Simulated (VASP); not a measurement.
# P (R-3m) in VASP: a series of runs

The runs below take P through single point, relaxation of cell and atoms, with LDA.

Program: VASP 6.6.1. These are calculated values, not measurements. Logs are shortened: lines on timing, memory, paths and dates and some standing lists are left out, and cuts for length are marked.

**1. The cell of the first run**

The structure is trigonal, space group R-3m (No. 166). Conventional cell: a = 3.420 Å, b = 3.420 Å, c = 8.808 Å, α = 90.00°, β = 90.00°, γ = 120.00°. Within 3.0 Å of P (site symmetry 3m) lie 6 P at 2.30 to 2.64 Å.

**2. Single point, LDA**

Contents of INCAR:

```
SYSTEM = P
ALGO = Normal
EDIFF = 1E-6
ENCUT = 500
GGA = CA
GGA_COMPAT = .False.
ISIF = 2
ISMEAR = -1
LASPH = .True.
LCHARG = .False.
LREAL = .False.
LWAVE = .False.
NBANDS = 12
NELM = 120
PREC = Accurate
SIGMA = 0.02
```

Contents of KPOINTS:

```
k-points
0
Gamma
  9 9 9
  0 0 0
```

Contents of POSCAR:

```
P
1.0
    1.7099246306      0.9872254458      2.9360072287
   -1.7099246306      0.9872254458      2.9360072287
    0.0000000000     -1.9744508915      2.9360072287
P
2
Direct
    0.2335553723      0.2335553723      0.2335553723
    0.7664446277      0.7664446277      0.7664446277
```

Potentials or basis: VASP PAW LDA potentials, release 64 (P).

Launch:

```bash
$ cat potpaw_LDA.64/P/POTCAR > POTCAR
$ mpirun -np 1 vasp_std > vasp.out
```

OUTCAR:

```text
SYSTEM = P
   EDIFF = 1E-6
   ENCUT = 500
   GGA = CA
   ISIF = 2
   ISMEAR = -1
   LASPH = .True.
   LREAL = .False.
   NELM = 120
   PREC = Accurate

 ion  position               nearest neighbor table
   1  0.234  0.234  0.234-   2 2.30   2 2.30   2 2.30   2 2.64   2 2.64   2 2.64
   2  0.766  0.766  0.766-   1 2.30   1 2.30   1 2.30   1 2.64   1 2.64   1 2.64

  LATTYP: Found a trigonal (rhomboedric) cell.
 ALAT       =     3.5381626263
 COS(alpha) =     0.5328801202

  Lattice vectors:

 A1 = (   1.7099246306,   0.9872254458,   2.9360072287)
 A2 = (  -1.7099246306,   0.9872254458,   2.9360072287)
 A3 = (   0.0000000000,  -1.9744508915,   2.9360072287)

Analysis of symmetry for initial positions (statically):
=====================================================================
 Subroutine PRICEL returns:
 Original cell was already a primitive cell.

 Routine SETGRP: Setting up the symmetry group for a
 trigonal (rhombohedral) supercell.

 Subroutine GETGRP returns: Found 12 space group operations
 (whereof 12 operations were pure point group operations)
 out of a pool of 12 trial point group operations.

The static configuration has the point symmetry D_3d.

Analysis of symmetry for dynamics (positions and initial velocities):
=====================================================================
 Subroutine PRICEL returns:
 Original cell was already a primitive cell.

 Routine SETGRP: Setting up the symmetry group for a
 trigonal (rhombohedral) supercell.

 Subroutine GETGRP returns: Found 12 space group operations
 (whereof 12 operations were pure point group operations)
 out of a pool of 12 trial point group operations.

The dynamic configuration has the point symmetry D_3d.

 Subroutine INISYM returns: Found 12 space group operations
 (whereof 12 operations are pure point group operations),
 and found     1 'primitive' translations

----------------------------------------------------------------------------------------

                                     Primitive cell

  volume of cell :      29.7373

  direct lattice vectors                    reciprocal lattice vectors
     1.709924631  0.987225446  2.936007229     0.292410549  0.168823309  0.113532872
    -1.709924631  0.987225446  2.936007229    -0.292410549  0.168823309  0.113532872
     0.000000000 -1.974450892  2.936007229     0.000000000 -0.337646618  0.113532872

  length of vectors
     3.538162626  3.538162626  3.538162626     0.356223177  0.356223177  0.356223177

  position of ions in fractional coordinates (direct lattice)
     0.233555372  0.233555372  0.233555372
     0.766444628  0.766444628  0.766444628

  ion indices of the primitive-cell ions
   primitive index   ion index
                 1           1
                 2           2

----------------------------------------------------------------------------------------

 KPOINTS: k-points

Automatic generation of k-mesh.
 Grid dimensions read from file:
 generate k-points for:    9    9    9

 Generating k-lattice:

  Cartesian coordinates                     Fractional coordinates (reciprocal lattice)
     0.032490061  0.018758145  0.012614764     0.111111111  0.000000000  0.000000000
    -0.032490061  0.018758145  0.012614764     0.000000000  0.111111111  0.000000000
     0.000000000 -0.037516291  0.012614764     0.000000000  0.000000000  0.111111111

  Length of vectors
     0.039580353  0.039580353  0.039580353

  Shift w.r.t. Gamma in fractional coordinates (k-lattice)
     0.000000000  0.000000000  0.000000000

 Subroutine IBZKPT returns following result:
 ===========================================

 Found     85 irreducible k-points:

 Following reciprocal coordinates:
            Coordinates               Weight
  0.000000  0.000000  0.000000      1.000000
  0.111111  0.000000  0.000000      6.000000
  0.222222  0.000000  0.000000      6.000000
  0.333333  0.000000  0.000000      6.000000
  0.444444  0.000000  0.000000      6.000000
  0.111111  0.111111  0.000000      6.000000
[... 16 lines left out ...]
 -0.333333  0.333333  0.000000      6.000000
  0.444444  0.444444  0.000000      6.000000
 [... further k-points ...]
   k-points           NKPTS =     85   k-points in BZ     NKDIM =     85   number of bands    NBANDS=     12
   number of dos      NEDOS =    301   number of ions     NIONS =      2
   total plane-waves  NPLWV =  21952
   dimension x,y,z NGX =    28 NGY =   28 NGZ =   28
   dimension x,y,z NGXF=    56 NGYF=   56 NGZF=   56
   ions per type =               2
   NGX,Y,Z   is equivalent  to a cutoff of  13.16, 13.16, 13.16 a.u.
   NGXF,Y,Z  is equivalent  to a cutoff of  26.31, 26.31, 26.31 a.u.
 SYSTEM =  P
   PREC   = accura    normal or accurate (medium, high low for compatibility)
   ISTART =      0    job   : 0-new  1-cont  2-samecut
   ICHARG =      2    charge: 1-file 2-atom 10-const
   ISPIN  =      1    spin polarized calculation?
   LNONCOLLINEAR =      F non collinear calculations
   LSORBIT =      F    spin-orbit coupling
   LASPH  =      T    aspherical Exc in radial PAW
   ENCUT  =  500.0 eV  36.75 Ry    6.06 a.u.   6.45  6.45  6.45*2*pi/ulx,y,z
   NELM   =    120;   NELMIN=  2; NELMDL= -5     # of ELM steps
   EDIFF  = 0.1E-05   stopping-criterion for ELM
   LREAL  =      F    real-space projection
   EDIFFG = 0.1E-04   stopping-criterion for IOM
   NSW    =      0    number of steps for IOM
   IBRION =     -1    ionic relax: 0-MD 1-quasi-New 2-CG
   NFREE  =      0    steps in history (QN), initial steepest desc. (CG)
   ISIF   =      2    stress and relaxation
   ISYM   =      2    0-nonsym 1-usesym 2-fastsym
   POTIM  = 0.5000    time-step for ionic-motion
   TEBEG  =    0.0;   TEEND  =   0.0 temperature during run
   PSTRESS=    0.0 pullay stress
   NELECT =      10.0000    total number of electrons
   NUPDOWN=      -1.0000    fix difference up-down
   EMIN   =  10.00;   EMAX   =-10.00  energy-range for DOS
   EFERMI =   0.00;   METHOD = LEGACY
   ISMEAR =    -1;   SIGMA  =   0.02  broadening in eV -4-tet -1-fermi 0-gaus
   EFERMI_NEDOS =   21; number of points for ismear=-14 and -15
   IALGO  =     38    algorithm
   IMIX   =      4    mixing-type and parameters
     AMIX     =   0.40;   BMIX     =  1.00
     AMIX_MAG =   1.60;   BMIX_MAG =  1.00
  volume/ion in A,a.u.               =      14.87       100.34
  Fermi-wavevector in a.u.,A,eV,Ry     =   1.138433  2.151327 17.633565  1.296030
  Thomas-Fermi vector in A             =   2.275138
   LORBIT       =      0    0 simple, 1 ext, 2 COOP (PROOUT), +10 PAW based schemes
   GGA     = CA    functional components
   LHFCALC =     F    Hartree Fock is set to
   AEXX    =    0.0000 exact exchange contribution
   IVDW    =     0    specifies the selected vdW correction
   LEPSILON=     F    determine dielectric tensor
   LRPA    =     F    only Hartree local field effects (RPA)
 non-spin polarized calculation
  energy-cutoff  :      500.00
  volume of cell :       29.74
 maximum number of plane-waves:       768
 NGX is ok and might be reduce to    28

 number of electron      10.0000000 magnetization

 Free energy of the ion-electron system (eV)
  ---------------------------------------------------
  ext. energy  EPLUGINS =         0.00000000
  ---------------------------------------------------
  free energy    TOTEN  =       -12.14212238 eV

  energy without entropy =      -12.14164675  energy(sigma->0) =      -12.14188457

 E-fermi :   9.8548     XC(G=0): -11.2746

 val. band max:        9.8417630036   @ k =  -0.3333   0.1111   0.0000
 cond. band min:       9.9467528543   @ k =   0.4444   0.1111   0.1111
 fundamental gap:      0.1049898507
 Fermi energy:         9.8548111918

 k-point     1 :       0.0000    0.0000    0.0000
  band No.  band energies     occupation
      1      -7.0784      2.00000
      2       6.9471      2.00000
      3       7.0979      2.00000
      4       7.0979      2.00000
      5       7.3498      2.00000
      6      12.0070      0.00000
      7      13.0951      0.00000
      8      13.0951      0.00000
      9      15.2622      0.00000
     10      15.2622      0.00000
     11      16.2954      0.00000
     12      16.6192      0.00000

 k-point     2 :       0.1111    0.0000    0.0000
  band No.  band energies     occupation
      1      -6.8680      2.00000
      2       5.0291      2.00000
      3       6.8965      2.00000
      4       6.9929      2.00000
      5       8.6396      2.00000
      6      12.2197      0.00000
      7      12.7387      0.00000
      8      13.0481      0.00000
      9      14.3896      0.00000
     10      14.7299      0.00000
     11      15.3987      0.00000
     12      18.3956      0.00000

 k-point     3 :       0.2222    0.0000    0.0000
  band No.  band energies     occupation
      1      -6.2402      2.00000
      2       2.5954      2.00000
      3       6.7834      2.00000
      4       6.7948      2.00000
      5       9.2092      2.00000
      6      11.4425      0.00000
      7      11.4745      0.00000
      8      12.3220      0.00000
      9      15.3528      0.00000
     10      15.6624      0.00000
     11      15.7807      0.00000
     12      21.1459      0.00000
[... 286 lines left out ...]
 k-point    23 :      -0.3333    0.3333    0.0000
  band No.  band energies     occupation
      1      -2.2379      2.00000
      2      -1.6473      2.00000
      3       1.8662      2.00000
      4       5.3952      2.00000
      5       6.2717      2.00000
      6      12.2318      0.00000
      7      14.0613      0.00000
      8      15.4895      0.00000
      9      17.0337      0.00000
     10      17.7821      0.00000
     11      19.7357      0.00000
     12      23.3846      0.00000

 k-point    24 :       0.4444    0.4444    0.0000
  band No.  band energies     occupation
      1      -3.2728      2.00000
      2       0.4418      2.00000
      3       2.6899      2.00000
      4       4.2604      2.00000
      5       4.2719      2.00000
      6      10.0024      0.00125
      7      16.6754      0.00000
      8      17.3990      0.00000
      9      18.7677      0.00000
     10      18.7955      0.00000
     11      23.5289      0.00000
     12      23.5468      0.00000

 [... further k-points ...]

------------------------ aborting loop because EDIFF is reached ----------------------------------------

  FORCE on cell =-STRESS in cart. coord.  units (eV):
  Direction    XX          YY          ZZ          XY          YZ          ZX
  --------------------------------------------------------------------------------------
  -------------------------------------------------------------------------------------
  Total       -0.0449950     -0.0449950     -0.0304047      0.0000000     -0.0000000      0.0000000
  in kB       -2.4242257     -2.4242257     -1.6381335      0.0000000     -0.0000000      0.0000000
  external PRESSURE =      -2.1621950 kB  Pullay stress =       0.0000000 kB

 VOLUME and BASIS-vectors are now :
 -----------------------------------------------------------------------------
  energy-cutoff  :      500.00
  volume of cell :       29.74
      direct lattice vectors                 reciprocal lattice vectors
     1.709924631  0.987225446  2.936007229     0.292410549  0.168823309  0.113532872
    -1.709924631  0.987225446  2.936007229    -0.292410549  0.168823309  0.113532872
     0.000000000 -1.974450892  2.936007229     0.000000000 -0.337646618  0.113532872

 POSITION                                       TOTAL-FORCE (eV/Angst)
 -----------------------------------------------------------------------------------
      0.00000      0.00000      2.05716         0.000000     -0.000000     -0.037835
      0.00000      0.00000      6.75086         0.000000      0.000000      0.037835
 -----------------------------------------------------------------------------------
    total drift:                                0.000000      0.000000     -0.000000

  FREE ENERGIE OF THE ION-ELECTRON SYSTEM (eV)
  ---------------------------------------------------
  free  energy   TOTEN  =       -12.1421223814 eV

  energy  without entropy=      -12.1416467545  energy(sigma->0) =      -12.14188457
```

Run time: 21 s. Hardware: 1 thread of Intel Xeon Platinum 8259CL at 2.50GHz (Skylake/Cascade Lake), shared host; peak memory 0.14 GiB.

What came out:

| Quantity | Value |
| --- | --- |
| Free energy | -12.1421 eV |
| Pressure | -0.2 GPa |
| Largest force | 0.038 eV/Å |
| Band gap on the k mesh | zero (bands 5 and 6 overlap by 0.97 eV) |

Forces on the atoms (eV/Å):
```
P    0.000  0.000 -0.038
P    0.000  0.000  0.038
```

**3. Single point, LDA**

This run uses another cell than the first one, of 15.02 Å³/atom.

Contents of INCAR:

```
ALGO = Normal
EDIFF = 1E-6
ENCUT = 500
GGA_COMPAT = F
ISIF = 2
ISMEAR = -1
LASPH = T
LCHARG = F
LREAL = F
LWAVE = F
NBANDS = 12
NELM = 120
PREC = Accurate
SIGMA = 0.02
```

Contents of KPOINTS:

```
k-points
0
Gamma
  9 9 9
```

Contents of POSCAR:

```
P
1.0
    1.7156054850      0.9905052886      2.9457614772
   -1.7156054850      0.9905052886      2.9457614772
    0.0000000000     -1.9810105772      2.9457614772
P
2
Direct
    0.2335553723      0.2335553723      0.2335553723
    0.7664446277      0.7664446277      0.7664446277
```

Potentials or basis: VASP PAW LDA potentials, release 64 (P).

Launch:

```bash
$ cat potpaw_LDA.64/P/POTCAR > POTCAR
$ mpirun -np 1 vasp_std > vasp.out
```

Wall time 20 s (1 thread of Intel Xeon Platinum 8259CL at 2.50GHz (Skylake/Cascade Lake), shared host); peak memory 0.14 GiB.

The run converged. Its results:

```yaml
Free_energy: -12.1407 eV
Pressure: -1.3 GPa
Largest_force: 0.090 eV/Å
Band_gap_on_the_k_mesh: zero (bands 5 and 6 overlap by 0.96 eV)
```

Forces on the atoms (eV/Å):
```
P    0.000  0.000 -0.090
P    0.000  0.000  0.090
```

Stress tensor (GPa, compression positive):
```
-1.44  0.00  0.00
 0.00 -1.44  0.00
 0.00  0.00 -1.16
```

Levels at points of the mesh, in eV from the Fermi level:
```
           k point  band 1  band 2  band 3  band 4  band 5  band 6  band 7  band 8  band 9  band 10
(0.00, 0.00, 0.00)  -16.84   -2.89   -2.75   -2.75   -2.60    2.15    3.23    3.23    5.39     5.39
```

[end of part 1 of 2]

The gap in the log of VASP goes by the Fermi energy; the results here count the filled bands.